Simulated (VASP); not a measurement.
# GdN (P6_3/mmc) in VASP: notebook, part 2 of 2

VASP 6.6.1. The steps go on from the part before.

## 3. Single point, PBE+U, collinear spin, ferromagnetic start

INCAR reads:

```
SYSTEM = GdN
  ALGO = Normal
  EDIFF = 1E-6
  ENCUT = 520
  GGA = PE
  ISIF = 2
  ISMEAR = 0
  ISPIN = 2
  LASPH = .True.
  LCHARG = .True.
  LDAU = .True.
  LDAUJ = 0 0
  LDAUL = 3 -1
  LDAUPRINT = 1
  LDAUTYPE = 2
  LDAUU = 5 0
  LELF = .True.
  LMAXMIX = 6
  LORBIT = 11
  LREAL = .False.
  LVHAR = .True.
  LWAVE = .False.
  MAGMOM = 7.64 7.64 0 0
  NBANDS = 35
  NELM = 150
  PREC = Accurate
  SIGMA = 0.05
```

KPOINTS reads:

```
k-points
0
Gamma
  10 10 6
  0 0 0
```

POSCAR reads:

```
GdN
1.0
    3.4759759491      0.0000000000      0.0000000000
   -1.7379879745      3.0102834748      0.0000000000
    0.0000000000      0.0000000000      6.1148182391
Gd N
2 2
Direct
    0.0000000000      0.0000000000      0.0000000000
    0.0000000000      0.0000000000      0.5000000000
    0.3333333333      0.6666666667      0.2500000000
    0.6666666667      0.3333333333      0.7500000000
```

Potentials or basis: VASP PAW PBE potentials, release 64 (Gd, N).

Command:

```
$ cat potpaw_PBE.64/Gd/POTCAR potpaw_PBE.64/N/POTCAR > POTCAR
$ mpirun -np 1 vasp_std > vasp.out
```

OUTCAR:

```text
SYSTEM = GdN
   EDIFF = 1E-6
   ENCUT = 520
   GGA = PE
   ISIF = 2
   ISMEAR = 0
   ISPIN = 2
   LASPH = .True.
   LORBIT = 11
   LREAL = .False.
   NELM = 150
   PREC = Accurate

 ion  position               nearest neighbor table
   1  0.000  0.000  0.000-   3 2.52   4 2.52   3 2.52   4 2.52   4 2.52   3 2.52   2 3.06   2 3.06

   2  0.000  0.000  0.500-   3 2.52   4 2.52   3 2.52   4 2.52   4 2.52   3 2.52   1 3.06   1 3.06

   3  0.333  0.667  0.250-   1 2.52   2 2.52   1 2.52   2 2.52   1 2.52   2 2.52
   4  0.667  0.333  0.750-   1 2.52   2 2.52   1 2.52   2 2.52   1 2.52   2 2.52

  LATTYP: Found a hexagonal cell.
 ALAT       =     3.4759759491
 C/A-ratio  =     1.7591658655

  Lattice vectors:

 A1 = (   3.4759759491,   0.0000000000,   0.0000000000)
 A2 = (  -1.7379879745,   3.0102834748,   0.0000000000)
[... 2124 lines left out ...]

  FORCE on cell =-STRESS in cart. coord.  units (eV):
  Direction    XX          YY          ZZ          XY          YZ          ZX
  --------------------------------------------------------------------------------------
  -------------------------------------------------------------------------------------
  Total        0.0653884      0.0653884     -0.0371361      0.0000000      0.0000000     -0.0000000
  in kB        1.6373580      1.6373580     -0.9299071      0.0000000      0.0000000     -0.0000000
  external PRESSURE =       0.7816030 kB  Pullay stress =       0.0000000 kB

 VOLUME and BASIS-vectors are now :
 -----------------------------------------------------------------------------
  energy-cutoff  :      520.00
  volume of cell :       63.98
      direct lattice vectors                 reciprocal lattice vectors
     3.475975949  0.000000000  0.000000000     0.287688987  0.166097314  0.000000000
    -1.737987974  3.010283475  0.000000000     0.000000000  0.332194628  0.000000000
     0.000000000  0.000000000  6.114818239     0.000000000  0.000000000  0.163537159

 POSITION                                       TOTAL-FORCE (eV/Angst)
 -----------------------------------------------------------------------------------
      0.00000      0.00000      0.00000        -0.000000      0.000000      0.000000
      0.00000      0.00000      3.05741        -0.000000      0.000000      0.000000
     -0.00000      2.00686      1.52870        -0.000000      0.000000      0.000000
      1.73799      1.00343      4.58611         0.000000     -0.000000     -0.000000
 -----------------------------------------------------------------------------------
    total drift:                               -0.000000     -0.000000      0.000000

  FREE ENERGIE OF THE ION-ELECTRON SYSTEM (eV)
  ---------------------------------------------------
  free  energy   TOTEN  =       -44.3671312374 eV

  energy  without entropy=      -44.3667819931  energy(sigma->0) =      -44.36695662

 total charge

# of ion       s       p       d       f       tot
--------------------------------------------------
    1        2.041   5.657   0.533   6.983  15.215
    2        2.041   5.657   0.533   6.983  15.215
    3        1.245   2.379   0.000   0.000   3.624
    4        1.245   2.379   0.000   0.000   3.624
--------------------------------------------------
tot          6.572  16.072   1.067  13.965  37.677

 magnetization (x)

# of ion       s       p       d       f       tot
--------------------------------------------------
    1       -0.003  -0.082   0.074   6.880   6.869
    2       -0.003  -0.082   0.074   6.880   6.869
    3       -0.007  -0.090   0.000   0.000  -0.097
    4       -0.007  -0.090   0.000   0.000  -0.097
--------------------------------------------------
tot         -0.021  -0.343   0.148  13.760  13.544
```

OSZICAR:

```text
N       E                     dE             d eps       ncg     rms          rms(c)
DAV:   1     0.364309077227E+03    0.36431E+03   -0.16056E+04 11307   0.684E+03
DAV:   2     0.561663492645E+02   -0.30814E+03   -0.25060E+03 11692   0.541E+02
[... 24 lines left out ...]
DAV:  27    -0.443671375176E+02   -0.93060E-05   -0.43665E-04 15218   0.108E-01    0.108E+00
DAV:  28    -0.443671477441E+02   -0.10226E-04   -0.67756E-05 14319   0.701E-02    0.691E-01
DAV:  29    -0.443671371344E+02    0.10610E-04   -0.16820E-05 13146   0.491E-02    0.601E-01
DAV:  30    -0.443671358201E+02    0.13143E-05   -0.25134E-06  7447   0.241E-02    0.561E-01
DAV:  31    -0.443671328401E+02    0.29801E-05   -0.25305E-06  7675   0.271E-02    0.517E-01
DAV:  32    -0.443671314948E+02    0.13453E-05   -0.63248E-06  8721   0.184E-02    0.519E-01
DAV:  33    -0.443671312374E+02    0.25734E-06   -0.38431E-07  5225   0.103E-02
   1 F= -.44367131E+02 E0= -.44366957E+02  d E =-.349244E-03  mag=    13.9997
```

stdout:

```text
POSCAR found type information on POSCAR GdN
 POSCAR found :  2 types and       4 ions
 scaLAPACK will be used
 LDA part: xc-table for (Slater+PW92), standard interpolation
 POSCAR, INCAR and KPOINTS ok, starting setup
 FFT: planning ... GRIDC
 FFT: planning ... GRID_SOFT
 FFT: planning ... GRID
 WAVECAR not read
 entering main loop
```

Wall time 13 min (1 thread of Intel Xeon 8259CL, shared host); peak memory 0.36 GiB.

Results:

| Property | Result |
| --- | --- |
| Free energy | -44.3671 eV |
| Pressure | 0.1 GPa |
| Band gap on the k mesh | zero (filled and empty bands overlap) |
| Net moment | 14.00 μB per cell |
| Site moments | Gd +6.87; N -0.10 μB |
| Valence electrons inside the program's atomic spheres | Gd 15.21; N 3.62 |

Levels at points of the mesh, in eV from the Fermi level:
Spin up:
```
           k point  band 27  band 28  band 29  band 30  band 31  band 32  band 33  band 34
(0.00, 0.00, 0.00)    -2.14    -0.26    -0.04     0.23     0.23     2.89     2.89     3.16
(0.50, 0.00, 0.00)    -2.36    -1.25    -0.67    -0.16    -0.06     2.65     4.97     5.89
(0.00, 0.00, 0.50)    -1.21    -1.21    -1.21    -1.21     2.94     2.94     3.80     3.80
(0.50, 0.00, 0.50)    -1.69    -1.69    -1.35    -1.35     1.88     1.88     5.81     5.81
```
Spin down:
| k point | band 14 | band 15 | band 16 | band 17 | band 18 | band 19 |
| --- | --- | --- | --- | --- | --- | --- |
| (0.00, 0.00, 0.00) | -0.59 | -0.37 | -0.37 | 0.58 | 3.49 | 3.74 |
| (0.50, 0.00, 0.00) | -1.21 | -0.73 | -0.47 | 0.73 | 3.34 | 3.73 |
| (0.00, 0.00, 0.50) | -1.32 | -1.32 | -1.32 | 2.86 | 2.86 | 3.73 |
| (0.50, 0.00, 0.50) | -1.70 | -1.40 | -1.40 | 2.43 | 2.43 | 3.83 |

Eigenvalues of the final occupation matrices:
| site | spin | trace | eigenvalues |
| --- | --- | --- | --- |
| site 1 f | 1 | 6.94 | 0.99 0.99 0.99 0.99 0.99 0.99 0.99 |
| site 1 f | 2 | 0.05 | 0.00 0.00 0.00 0.00 0.01 0.01 0.01 |
| site 2 f | 1 | 6.94 | 0.99 0.99 0.99 0.99 0.99 0.99 0.99 |
| site 2 f | 2 | 0.05 | 0.00 0.00 0.00 0.00 0.01 0.01 0.01 |

Caveat: spin-orbit coupling is left out, which moves the levels of the heavy elements. The state reached can hang on the start; a lower one may exist.
